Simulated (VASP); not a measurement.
# Pd3F7 (Cmmm) in VASP: further runs

The runs below take Pd3F7 through single point, relaxation of cell and atoms, with PBE.

All numbers are computed with VASP 6.6.1; they aren't measurements. Logs are shortened: lines on timing, memory, paths and dates and some standing lists are left out, and cuts for length are marked.

### Step 1. The cell of the first run

The structure is orthorhombic, space group Cmmm (No. 65). Conventional cell: a = 5.754 Å, b = 13.708 Å, c = 4.052 Å, α = 90.00°, β = 90.00°, γ = 90.00°. Pd (site symmetry mmm) has 6 F at 2.01 to 2.03 Å within 2.7 Å. Within 2.7 Å of Pd (site symmetry 2/m) lie 4 F at 2.02 to 2.03 Å. Within 2.7 Å of F (site symmetry mmm) lie 2 Pd at 2.03 Å. F (site symmetry m) has 2 Pd at 2.01 to 2.02 Å within 2.7 Å. Within 2.7 Å of F (site symmetry 2/m) lie 2 Pd at 2.03 Å.

The cell was generated, and may not be a known phase.

### Step 2. Single point, PBE

File INCAR:

```
PREC     = Accurate       # precision mode
ENCUT    = 520            # plane-wave cutoff, eV
EDIFF    = 1E-6           # SCF threshold, eV
ISMEAR   = 0              # smearing method
SIGMA    = 0.1            # smearing width, eV
LREAL    = F              # projectors in reciprocal space
LASPH    = T              # aspherical terms in the spheres
NELM     = 100            # most SCF steps
ALGO     = Normal         # electronic algorithm
ISIF     = 2              # what is computed and relaxed
LWAVE    = F              # write WAVECAR
LCHARG   = F              # write CHGCAR
GGA      = PE             # functional
NBANDS   = 50             # bands
```

File KPOINTS:

```
Automatic mesh
0
Gamma
  4 4 4
```

File POSCAR:

```
Pd3F7
1.0
    2.8768403988     -6.8539927057      0.0000000000
    2.8768403988      6.8539927057      0.0000000000
    0.0000000000      0.0000000000      4.0515943909
Pd F
3 7
Direct
    0.0000000000      0.0000000000      0.0000000000
    0.5000000000      0.0000000000      0.0000000000
    0.0000000000      0.5000000000      0.0000000000
    0.0000000000      0.0000000000      0.5000000000
    0.3525540238      0.1465538340      0.0000000000
    0.6474459762      0.8534461660      0.0000000000
    0.1465538340      0.3525540238      0.0000000000
    0.8534461660      0.6474459762      0.0000000000
    0.5000000000      0.0000000000      0.5000000000
    0.0000000000      0.5000000000      0.5000000000
```

Potentials or basis: VASP PAW PBE potentials, release 64 (Pd, F).

Run with:

```console
> cat potpaw_PBE.64/Pd/POTCAR potpaw_PBE.64/F/POTCAR > POTCAR
> mpirun -np 1 vasp_std > vasp.out
```

OUTCAR:

```text
PREC = Accurate
   ENCUT = 520
   EDIFF = 1E-6
   ISMEAR = 0
   LREAL = F
   LASPH = T
   NELM = 100
   ISIF = 2
   GGA = PE

 ion  position               nearest neighbor table
   1  0.000  0.000  0.000-   5 2.01   6 2.01   7 2.01   8 2.01   4 2.03   4 2.03
   2  0.500  0.000  0.000-   5 2.02   6 2.02   9 2.03   9 2.03   3 2.88   3 2.88
   3  0.000  0.500  0.000-   7 2.02   8 2.02  10 2.03  10 2.03   2 2.88   2 2.88
   4  0.000  0.000  0.500-   1 2.03   1 2.03
   5  0.353  0.147  0.000-   1 2.01   2 2.02
   6  0.647  0.853  0.000-   1 2.01   2 2.02
   7  0.147  0.353  0.000-   1 2.01   3 2.02
   8  0.853  0.647  0.000-   1 2.01   3 2.02
   9  0.500  0.000  0.500-   2 2.03   2 2.03
  10  0.000  0.500  0.500-   3 2.03   3 2.03

  LATTYP: Found a base centered orthorhombic cell.
 ALAT       =     5.7536807976
 B/A-ratio  =     2.3824723501
 C/A-ratio  =     0.7041743422

  Lattice vectors:

 A1 = (   2.8768403988,  -6.8539927057,   0.0000000000)
 A2 = (   2.8768403988,   6.8539927057,   0.0000000000)
 A3 = (   0.0000000000,   0.0000000000,   4.0515943909)

Analysis of symmetry for initial positions (statically):
=====================================================================
 Subroutine PRICEL returns:
 Original cell was already a primitive cell.

 Routine SETGRP: Setting up the symmetry group for a
 base centered orthorhombic supercell.

 Subroutine GETGRP returns: Found  8 space group operations
 (whereof  8 operations were pure point group operations)
 out of a pool of  8 trial point group operations.

The static configuration has the point symmetry D_2h.

Analysis of symmetry for dynamics (positions and initial velocities):
=====================================================================
 Subroutine PRICEL returns:
 Original cell was already a primitive cell.

 Routine SETGRP: Setting up the symmetry group for a
 base centered orthorhombic supercell.

 Subroutine GETGRP returns: Found  8 space group operations
 (whereof  8 operations were pure point group operations)
 out of a pool of  8 trial point group operations.

The dynamic configuration has the point symmetry D_2h.

 Subroutine INISYM returns: Found  8 space group operations
 (whereof  8 operations are pure point group operations),
 and found     1 'primitive' translations

----------------------------------------------------------------------------------------

                                     Primitive cell

  volume of cell :     159.7774

  direct lattice vectors                    reciprocal lattice vectors
     2.876840399 -6.853992706  0.000000000     0.173801786 -0.072950180  0.000000000
     2.876840399  6.853992706  0.000000000     0.173801786  0.072950180  0.000000000
     0.000000000  0.000000000  4.051594391     0.000000000  0.000000000  0.246816414

  length of vectors
     7.433264874  7.433264874  4.051594391     0.188490821  0.188490821  0.246816414

  position of ions in fractional coordinates (direct lattice)
     0.000000000  0.000000000  0.000000000
     0.500000000  0.000000000  0.000000000
     0.000000000  0.500000000  0.000000000
     0.000000000  0.000000000  0.500000000
     0.352554024  0.146553834  0.000000000
     0.647445976  0.853446166  0.000000000
     0.146553834  0.352554024  0.000000000
     0.853446166  0.647445976  0.000000000
     0.500000000  0.000000000  0.500000000
     0.000000000  0.500000000  0.500000000

  ion indices of the primitive-cell ions
   primitive index   ion index
                 1           1
                 2           2
                 3           3
                 4           4
                 5           5
                 6           6
                 7           7
                 8           8
                 9           9
                10          10

----------------------------------------------------------------------------------------

 KPOINTS: Automatic mesh

Automatic generation of k-mesh.
 Grid dimensions read from file:
 generate k-points for:    4    4    4

 Generating k-lattice:

  Cartesian coordinates                     Fractional coordinates (reciprocal lattice)
     0.043450447 -0.018237545  0.000000000     0.250000000  0.000000000  0.000000000
     0.043450447  0.018237545  0.000000000     0.000000000  0.250000000  0.000000000
     0.000000000  0.000000000  0.061704104     0.000000000  0.000000000  0.250000000

  Length of vectors
     0.047122705  0.047122705  0.061704104

  Shift w.r.t. Gamma in fractional coordinates (k-lattice)
     0.000000000  0.000000000  0.000000000

 Subroutine IBZKPT returns following result:
 ===========================================

 Found     21 irreducible k-points:

 Following reciprocal coordinates:
            Coordinates               Weight
  0.000000  0.000000  0.000000      1.000000
  0.250000  0.000000  0.000000      4.000000
  0.500000  0.000000  0.000000      2.000000
  0.250000  0.250000  0.000000      2.000000
  0.500000  0.250000  0.000000      4.000000
 -0.250000  0.250000  0.000000      2.000000
[... 13 lines left out ...]
 -0.250000  0.250000  0.500000      2.000000
  0.500000  0.500000  0.500000      1.000000
   k-points           NKPTS =     21   k-points in BZ     NKDIM =     21   number of bands    NBANDS=     50
   number of dos      NEDOS =    301   number of ions     NIONS =     10
   total plane-waves  NPLWV =  94080
   dimension x,y,z NGX =    56 NGY =   56 NGZ =   30
   dimension x,y,z NGXF=   112 NGYF=  112 NGZF=   60
   ions per type =               3   7
   NGX,Y,Z   is equivalent  to a cutoff of  12.52, 12.52, 12.31 a.u.
   NGXF,Y,Z  is equivalent  to a cutoff of  25.05, 25.05, 24.62 a.u.
 SYSTEM =  unknown system
   PREC   = accura    normal or accurate (medium, high low for compatibility)
   ISTART =      0    job   : 0-new  1-cont  2-samecut
   ICHARG =      2    charge: 1-file 2-atom 10-const
   ISPIN  =      1    spin polarized calculation?
   LNONCOLLINEAR =      F non collinear calculations
   LSORBIT =      F    spin-orbit coupling
   LASPH  =      T    aspherical Exc in radial PAW
   ENCUT  =  520.0 eV  38.22 Ry    6.18 a.u.  13.82 13.82  7.53*2*pi/ulx,y,z
   NELM   =    100;   NELMIN=  2; NELMDL= -5     # of ELM steps
   EDIFF  = 0.1E-05   stopping-criterion for ELM
   LREAL  =      F    real-space projection
   EDIFFG = 0.1E-04   stopping-criterion for IOM
   NSW    =      0    number of steps for IOM
   IBRION =     -1    ionic relax: 0-MD 1-quasi-New 2-CG
   NFREE  =      0    steps in history (QN), initial steepest desc. (CG)
   ISIF   =      2    stress and relaxation
   ISYM   =      2    0-nonsym 1-usesym 2-fastsym
   POTIM  = 0.5000    time-step for ionic-motion
   TEBEG  =    0.0;   TEEND  =   0.0 temperature during run
   PSTRESS=    0.0 pullay stress
   NELECT =      79.0000    total number of electrons
   NUPDOWN=      -1.0000    fix difference up-down
   EMIN   =  10.00;   EMAX   =-10.00  energy-range for DOS
   EFERMI =   0.00;   METHOD = LEGACY
   ISMEAR =     0;   SIGMA  =   0.10  broadening in eV -4-tet -1-fermi 0-gaus
   EFERMI_NEDOS =   21; number of points for ismear=-14 and -15
   IALGO  =     38    algorithm
   IMIX   =      4    mixing-type and parameters
     AMIX     =   0.40;   BMIX     =  1.00
     AMIX_MAG =   1.60;   BMIX_MAG =  1.00
  volume/ion in A,a.u.               =      15.98       107.82
  Fermi-wavevector in a.u.,A,eV,Ry     =   1.294530  2.446307 22.800746  1.675808
  Thomas-Fermi vector in A             =   2.426107
   LORBIT       =      0    0 simple, 1 ext, 2 COOP (PROOUT), +10 PAW based schemes
   GGA     = PE    functional components
   LHFCALC =     F    Hartree Fock is set to
   AEXX    =    0.0000 exact exchange contribution
   IVDW    =     0    specifies the selected vdW correction
   LEPSILON=     F    determine dielectric tensor
   LRPA    =     F    only Hartree local field effects (RPA)
 non-spin polarized calculation
 Gauss-broadening in eV      SIGMA  =   0.10
  energy-cutoff  :      520.00
  volume of cell :      159.78
 maximum number of plane-waves:      4333
   NGX = 27   NGY = 27   NGZ = 15

 number of electron      78.9999923 magnetization

 Free energy of the ion-electron system (eV)
  ---------------------------------------------------
  ext. energy  EPLUGINS =         0.00000000
  ---------------------------------------------------
  free energy    TOTEN  =       -40.23897099 eV

  energy without entropy =      -40.21728102  energy(sigma->0) =      -40.22812601

 E-fermi :   0.3613     XC(G=0):  -8.8921

 val. band max:        0.3249490937   @ k =   0.2500   0.2500   0.0000
 cond. band min:       0.3668921628   @ k =   0.0000   0.0000   0.2500
 fundamental gap:      0.0419430691
 Fermi energy:         0.3613445379

 k-point     1 :       0.0000    0.0000    0.0000
  band No.  band energies     occupation
      1     -22.7502      2.00000
      2     -22.4899      2.00000
      3     -22.3802      2.00000
      4     -22.3050      2.00000
      5     -22.2128      2.00000
      6     -22.0490      2.00000
[... 42 lines left out ...]
     49      10.6141      0.00000
     50      11.5165      0.00000

 k-point     2 :       0.2500    0.0000    0.0000
  band No.  band energies     occupation
      1     -22.7095      2.00000
      2     -22.4989      2.00000
      3     -22.3959      2.00000
      4     -22.3368      2.00000
      5     -22.2021      2.00000
      6     -22.0243      2.00000
[... 42 lines left out ...]
     49      11.6447      0.00000
     50      12.4465      0.00000

 k-point     3 :       0.5000    0.0000    0.0000
  band No.  band energies     occupation
      1     -22.6539      2.00000
      2     -22.4897      2.00000
      3     -22.4686      2.00000
      4     -22.3404      2.00000
      5     -22.1962      2.00000
      6     -21.9682      2.00000
[... 943 lines left out ...]
     49      11.1382      0.00000
     50      11.4282      0.00000

 k-point    21 :       0.5000    0.5000    0.5000
  band No.  band energies     occupation
      1     -22.5734      2.00000
      2     -22.4967      2.00000
      3     -22.4170      2.00000
      4     -22.3553      2.00000
      5     -22.0264      2.00000
      6     -21.8454      2.00000
[... 42 lines left out ...]
     49      11.2880      0.00000
     50      11.9007      0.00000

------------------------ aborting loop because EDIFF is reached ----------------------------------------

  FORCE on cell =-STRESS in cart. coord.  units (eV):
  Direction    XX          YY          ZZ          XY          YZ          ZX
  --------------------------------------------------------------------------------------
  -------------------------------------------------------------------------------------
  Total        0.1074656     -0.3505702     -0.3352528     -0.0000000      0.0000000      0.0000000
  in kB        1.0776181     -3.5153636     -3.3617673     -0.0000000      0.0000000      0.0000000
  external PRESSURE =      -1.9331710 kB  Pullay stress =       0.0000000 kB

 VOLUME and BASIS-vectors are now :
 -----------------------------------------------------------------------------
  energy-cutoff  :      520.00
  volume of cell :      159.78
      direct lattice vectors                 reciprocal lattice vectors
     2.876840399 -6.853992706  0.000000000     0.173801786 -0.072950180  0.000000000
     2.876840399  6.853992706  0.000000000     0.173801786  0.072950180  0.000000000
     0.000000000  0.000000000  4.051594391     0.000000000  0.000000000  0.246816414

 POSITION                                       TOTAL-FORCE (eV/Angst)
 -----------------------------------------------------------------------------------
      0.00000      0.00000      0.00000         0.000000      0.000000      0.000000
      1.43842     -3.42700      0.00000         0.000000      0.000000      0.000000
      1.43842      3.42700      0.00000         0.000000      0.000000      0.000000
      0.00000      0.00000      2.02580         0.000000      0.000000      0.000000
      1.43585     -1.41192      0.00000         0.034042     -0.014285     -0.000000
      4.31783      1.41192      0.00000        -0.034042      0.014285      0.000000
      1.43585      1.41192      0.00000         0.034042      0.014285     -0.000000
      4.31783     -1.41192      0.00000        -0.034042     -0.014285      0.000000
      1.43842     -3.42700      2.02580         0.000000      0.000000      0.000000
      1.43842      3.42700      2.02580         0.000000      0.000000      0.000000
 -----------------------------------------------------------------------------------
    total drift:                               -0.000000     -0.000000      0.000000

  FREE ENERGIE OF THE ION-ELECTRON SYSTEM (eV)
  ---------------------------------------------------
  free  energy   TOTEN  =       -40.2389709870 eV

  energy  without entropy=      -40.2172810248  energy(sigma->0) =      -40.22812601
```

Wall time 2.2 min (1 thread of Intel Xeon 6975P-C (Granite Rapids), shared host); peak memory 0.35 GiB.

What came out:

- Free energy: -40.2390 eV
- Pressure: -0.2 GPa
- Largest force: 0.037 eV/Å
- Band gap on the k mesh: zero (an odd number of electrons rules out a gap without spin polarisation)

Forces on the atoms (eV/Å):
```
Pd   0.000  0.000  0.000
Pd   0.000  0.000  0.000
Pd   0.000  0.000  0.000
F    0.000  0.000  0.000
F    0.034 -0.014  0.000
F   -0.034  0.014  0.000
F    0.034  0.014  0.000
F   -0.034 -0.014  0.000
F    0.000  0.000  0.000
F    0.000  0.000  0.000
```

Stress tensor (GPa, compression positive):
```
 0.11  0.00  0.00
 0.00 -0.35  0.00
 0.00  0.00 -0.34
```

Levels at points of the mesh, in eV from the Fermi level:
| k point | band 36 | band 37 | band 38 | band 39 | band 40 | band 41 | band 42 | band 43 |
| --- | --- | --- | --- | --- | --- | --- | --- | --- |
| (0.00, 0.00, 0.00) | -1.20 | -1.02 | -1.00 | -0.92 | -0.64 | -0.12 | 0.01 | 1.46 |
| (0.50, 0.00, 0.00) | -1.65 | -1.27 | -1.24 | -1.01 | -0.97 | -0.21 | -0.10 | 0.61 |
| (0.50, 0.50, 0.00) | -1.26 | -1.24 | -1.17 | -0.82 | -0.63 | -0.21 | 0.51 | 0.53 |
| (0.00, 0.00, 0.50) | -0.39 | -0.32 | -0.11 | 0.01 | 0.81 | 1.01 | 2.21 | 2.33 |
| (0.50, 0.00, 0.50) | -0.47 | -0.44 | -0.41 | -0.35 | 0.14 | 1.30 | 1.75 | 2.25 |
| (0.50, 0.50, 0.50) | -0.49 | -0.39 | -0.11 | 0.45 | 0.50 | 1.36 | 1.81 | 1.94 |

Caveat: the k points lie up to 0.39 Å⁻¹ apart, too coarse for converged energies and pressures of a metal; an odd number of electrons without spin polarisation forces a metal; a magnetic or distorted state may lie lower.

### Step 3. Single point, PBE, collinear spin

This run uses another cell than the first one, of 15.79 Å³/atom.

File INCAR:

```
PREC = Accurate
ENCUT = 520
EDIFF = 1E-6
ISMEAR = 0
SIGMA = 0.1
LREAL = False
LASPH = True
NELM = 150
ALGO = Normal
ISIF = 2
LWAVE = False
LCHARG = True
ISPIN = 2
MAGMOM = 1 1 1 0 0 0 0 0 0 0
LORBIT = 11
LMAXMIX = 4
GGA = PE
LELF = True
LVHAR = True
NBANDS = 54
```

File KPOINTS:

```
Automatic mesh
0
Gamma
  2 2 4
```

File POSCAR:

```
Pd3F7
1.0
    6.8881099362     -2.8264760867      0.0000000000
    6.8881099362      2.8264760867      0.0000000000
    0.0000000000      0.0000000000      4.0540533527
Pd F
3 7
Direct
    0.0000000000      0.0000000000      0.0000000000
    0.5000000000      0.0000000000      0.0000000000
    0.0000000000      0.5000000000      0.0000000000
    0.0000000000      0.0000000000      0.5000000000
    0.3544404025      0.8529461471      0.0000000000
    0.6455595975      0.1470538529      0.0000000000
    0.1470538529      0.6455595975      0.0000000000
    0.8529461471      0.3544404025      0.0000000000
    0.5000000000      0.0000000000      0.5000000000
    0.0000000000      0.5000000000      0.5000000000
```

Potentials or basis: VASP PAW PBE potentials, release 64 (Pd, F).

Run with:

```console
> cat potpaw_PBE.64/Pd/POTCAR potpaw_PBE.64/F/POTCAR > POTCAR
> mpirun -np 1 vasp_std > vasp.out
```

Wall time 3.6 min (1 thread of Intel Xeon 6975P-C (Granite Rapids), shared host); peak memory 0.43 GiB.

The run converged. Its results:

- Free energy: -40.3855 eV
- Pressure: -0.2 GPa
- Largest force: 0.041 eV/Å
- Net moment: 0.25 μB per cell
- Site moments: Pd +0.09, +0.04 (each value once); F +0.00, +0.01 (each value once) μB
- Valence electrons inside the program's atomic spheres: Pd 9.08, 9.10 (each value once); F 6.04, 6.03 (each value once)

Forces on the atoms (eV/Å):
```
Pd   0.000  0.000  0.000
Pd   0.000  0.000  0.000
Pd   0.000  0.000  0.000
F    0.000  0.000  0.000
F    0.033 -0.025  0.000
F   -0.033  0.025  0.000
F   -0.033 -0.025  0.000
F    0.033  0.025  0.000
F    0.000  0.000  0.000
F    0.000  0.000  0.000
```

Stress tensor (GPa, compression positive):
```
 0.04  0.00  0.00
 0.00 -0.35  0.00
 0.00  0.00 -0.21
```

Levels at points of the mesh, in eV from the Fermi level:
Spin up:
```tsv
k point	band 35	band 36	band 37	band 38	band 39	band 40	band 41	band 42	band 43	band 44
(0.00, 0.00, 0.00)	-1.49	-1.30	-1.05	-1.04	-0.96	-0.73	-0.20	-0.10	1.44	3.66
(0.50, 0.00, 0.00)	-1.83	-1.81	-1.39	-1.33	-1.02	-1.00	-0.29	-0.18	0.57	4.88
(0.50, 0.50, 0.00)	-1.41	-1.31	-1.26	-1.26	-0.92	-0.73	-0.30	0.44	0.50	4.42
(0.00, 0.00, 0.50)	-0.89	-0.45	-0.37	-0.20	-0.10	0.77	0.98	2.18	2.28	5.69
(0.50, 0.00, 0.50)	-1.06	-0.56	-0.56	-0.50	-0.41	0.09	1.30	1.68	2.21	6.52
(0.50, 0.50, 0.50)	-0.89	-0.56	-0.45	-0.20	0.35	0.49	1.37	1.73	1.89	5.68
```
Spin down:
| k point | band 37 | band 38 | band 39 | band 40 | band 41 | band 42 |
| --- | --- | --- | --- | --- | --- | --- |
| (0.00, 0.00, 0.00) | -1.03 | -0.97 | -0.93 | -0.70 | -0.16 | 0.01 |
| (0.50, 0.00, 0.00) | -1.34 | -1.31 | -0.98 | -0.96 | -0.21 | -0.14 |
| (0.50, 0.50, 0.00) | -1.24 | -1.20 | -0.88 | -0.70 | -0.26 | 0.50 |
| (0.00, 0.00, 0.50) | -0.35 | -0.18 | 0.01 | 0.83 | 1.04 | 2.22 |
| (0.50, 0.00, 0.50) | -0.54 | -0.48 | -0.39 | 0.20 | 1.36 | 1.72 |
| (0.50, 0.50, 0.50) | -0.43 | -0.18 | 0.40 | 0.62 | 1.42 | 1.77 |

Caveat: the k points lie up to 0.60 Å⁻¹ apart.

(Part 1 of 2 ends here.)

The gap in the log of VASP goes by the Fermi energy; the results here count the filled bands.